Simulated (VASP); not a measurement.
Ni2O: relaxation of cell and atoms with PBE

Crystal: Ni2O.

```xyz
6
Lattice="0.0000 4.0980 4.0980 4.0980 0.0000 4.0980 4.0980 4.0980 0.0000" Properties=species:S:1:pos:R:3 pbc="T T T"
Ni    1.0245    1.0245    1.0245
Ni    1.0245    3.0735    3.0735
Ni    3.0735    3.0735    1.0245
Ni    3.0735    1.0245    3.0735
O     0.0000    0.0000    0.0000
O     2.0490    2.0490    2.0490
```

```yaml
Program: VASP 6.6.1
Task: relaxation of cell and atoms
Functional: PBE
Potentials_or_basis: VASP PAW PBE potentials, release 64 (Ni, O)
Cutoff: 600 eV
k_mesh: 8 × 8 × 8
Occupations: gaussian, width 0.1 eV
Spin: no spin polarisation
Dipole_correction: no
Further_INCAR_settings: ALGO = Normal; EDIFF = 1e-07; IBRION = 2; EDIFFG = -0.01; NSW = 100; ISIF = 3
```

The relaxed volume is 23.06 Å³/atom. The relaxed cell is a = 5.805 Å, b = 5.805 Å, c = 5.805 Å, α = 60.00°, β = 60.00°, γ = 60.00°. The space group after relaxing (to 0.1 Å) is Fd-3m (No. 227), the energy gained by relaxing is 0.1 meV/atom and the ionic steps are 3. The pressure after relaxing is 0.0 GPa. The band gap on the k mesh is zero (bands 26 and 27 overlap by 0.96 eV).

The path:
```csv
step,energy change (eV),largest force (eV/Å),pressure (GPa),volume (Å³)
1,0.0000,0.0000,0.34,137.64
2,-0.0006,0.0000,-0.13,138.61
3,-0.0007,0.0000,0.00,138.33
```

Final structure:
```yaml
crystal:
  lattice:
    - [0.00000, 4.10485, 4.10485]
    - [4.10485, 0.00000, 4.10485]
    - [4.10485, 4.10485, 0.00000]
  atoms:
    - { symbol: Ni, position: [0.12500, 0.12500, 0.12500] }
    - { symbol: Ni, position: [0.62500, 0.12500, 0.12500] }
    - { symbol: Ni, position: [0.12500, 0.12500, 0.62500] }
    - { symbol: Ni, position: [0.12500, 0.62500, 0.12500] }
    - { symbol: O, position: [0.00000, 0.00000, 0.00000] }
    - { symbol: O, position: [0.25000, 0.25000, 0.25000] }
```

Levels at points of the mesh, in eV from the Fermi level:
| k point | band 22 | band 23 | band 24 | band 25 | band 26 | band 27 | band 28 | band 29 | band 30 | band 31 |
| --- | --- | --- | --- | --- | --- | --- | --- | --- | --- | --- |
| (0.00, 0.00, 0.00) | -0.45 | -0.27 | -0.27 | -0.27 | 0.79 | 0.79 | 0.79 | 1.84 | 4.73 | 4.73 |
| (0.50, 0.00, 0.00) | -0.63 | -0.47 | -0.47 | -0.27 | -0.15 | 0.37 | 0.37 | 2.93 | 3.03 | 4.19 |
| (0.50, 0.50, 0.00) | -0.57 | -0.46 | -0.46 | -0.20 | -0.20 | -0.03 | -0.03 | 3.14 | 3.14 | 4.23 |

Run time: 4.7 min on 1 thread of AMD EPYC 9R45 96-Core Processor (Zen 5), on a shared host, peak memory 0.37 GiB.

Caveat: the run has no spin polarisation. Spin polarisation is off, so any magnetic state and its effect on volume and gap are missing.
